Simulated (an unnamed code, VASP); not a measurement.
# One calculation of Bi, two programs

File INCAR:

```
SYSTEM = Bi
ALGO = Normal
EDIFF = 1E-8
ENCUT = 520
ISIF = 2
ISMEAR = -1
LASPH = .TRUE.
LCHARG = .FALSE.
LEFG = .TRUE.
LREAL = .FALSE.
LWAVE = .FALSE.
NBANDS = 22
NELM = 60
PREC = Accurate
SIGMA = 0.03
```

File KPOINTS:

```
k-points
0
G
  11 11 11
  0 0 0
```

The input POSCAR:

```
Bi
1.0
    2.2577441873      1.3035092143      3.9274622876
   -2.2577441873      1.3035092143      3.9274622876
    0.0000000000     -2.6070184286      3.9274622876
Bi
2
Direct
    0.2338900000      0.2338900000      0.2338900000
    0.7661100000      0.7661100000      0.7661100000
```

Input for the unnamed code:

```yaml
crystal:
  lattice:
    - [2.2577441873, 1.3035092143, 3.9274622876]
    - [-2.2577441873, 1.3035092143, 3.9274622876]
    - [0.0, -2.6070184286, 3.9274622876]
  atoms:
    - { symbol: Bi, position: [0.23389, 0.23389, 0.23389] }
    - { symbol: Bi, position: [0.76611, 0.76611, 0.76611] }
kpoints:
  mp_grid: { grid: [11, 11, 11] }
scf:
  occupations: { method: fermi_dirac, width: 0.03 }
hamiltonian:
  xc: lda
  pseudopotentials: { kind: paw }
output:
  forces: true
  stress: true
  eigenvalues: true
  efg: { contact_densities: true }
```

Change from the starting cell: volume scaled by 0.98, PAW files.

Alike in both runs: task electric field gradients; functional LDA; k mesh 11 × 11 × 11; occupations fermi-dirac, width 0.03 eV; no spin polarisation.

|  | VASP | unnamed code |
| --- | --- | --- |
| version | VASP 6.6.1 | unnamed code |
| potentials or method | VASP PAW LDA potentials, release 64 (Bi_d) | PAW with the unnamed code's default frozen-core files, scalar-relativistic |
| plane-wave cutoff (eV) | 520 | 420 |
| valence electrons in the cell | 30 | 30 |

|  | VASP | unnamed code | unnamed code less VASP |
| --- | --- | --- | --- |
| pressure (GPa) | -0.8 | -0.9 | -0.08 |
| rms of the force components (eV/Å) | 0.089 | 0.075 | -0.0139 |
| size of Vzz on the site where it differs most (V/Å²) | 31.6 | 32.9 | +1.37 |

LDA's correlation is that of Perdew and Zunger in VASP and of Perdew and Wang (1992) in the unnamed code. Atom by atom the forces differ by 0.014 eV/Å (rms over components).

Neither program's run includes spin-orbit coupling.

How long it took:

- unnamed code: 12 s of wall time on 1 thread of an Arm Neoverse V1, started by `dft run input.yaml --threads 1 --pin off --max-ram 3072MiB --backend cpu --events-out ev --progress --plain --runs-dir out`.

Each time is that of a single run on a host shared with other jobs, which can slow it. A time includes anything else that the run computed. The unnamed code was a development build. These times show the scale of the cost.
